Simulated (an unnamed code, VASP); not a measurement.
## Cd in VASP and in the unnamed code

```
CELL_PARAMETERS angstrom
3.70731 2.14042 7.00712
-3.70731 2.14042 7.00712
0.00000 -4.28084 7.00712
ATOMIC_POSITIONS crystal
Cd 0.09847 0.49234 0.09847
Cd 0.09847 0.09847 0.49234
Cd 0.49234 0.09847 0.09847
Cd 0.90153 0.50766 0.90153
Cd 0.50766 0.90153 0.90153
Cd 0.90153 0.90153 0.50766
Cd 0.24161 0.63889 0.24161
Cd 0.24161 0.24161 0.63889
Cd 0.63889 0.24161 0.24161
Cd 0.75839 0.36111 0.75839
Cd 0.36111 0.75839 0.75839
Cd 0.75839 0.75839 0.36111
```

Alike in both runs: task relaxation of cell and atoms; functional r2SCAN; k mesh 6 × 6 × 6; occupations gaussian, width 0.1 eV; no spin polarisation.

```csv
,VASP,unnamed code
version,VASP 6.6.1,unnamed code
potentials or method,"VASP PAW PBE potentials, release 64 (Cd)","scalar-relativistic, plane waves, PAW"
plane-wave cutoff (eV),600,500
valence electrons in the cell,144,240
```

|  | VASP | unnamed code | unnamed code less VASP |
| --- | --- | --- | --- |
| gap on the k mesh at the Fermi level, each at its own relaxed structure (eV) | none | none | - |
| relaxed volume (Å³/atom) | 27.83 | 27.68 | -0.149 |
| relaxed length of the cell vector where the two differ most in proportion (Å) | 8.180 | 8.141 | -0.0395 |

VASP's potentials were made for PBE, not for r2SCAN. A gap of «none» marks a metal or a gap that the smearing closes. VASP's potentials hold 144 valence electrons a cell and the unnamed code's 240, so a difference there can come from the potentials and not from the codes.
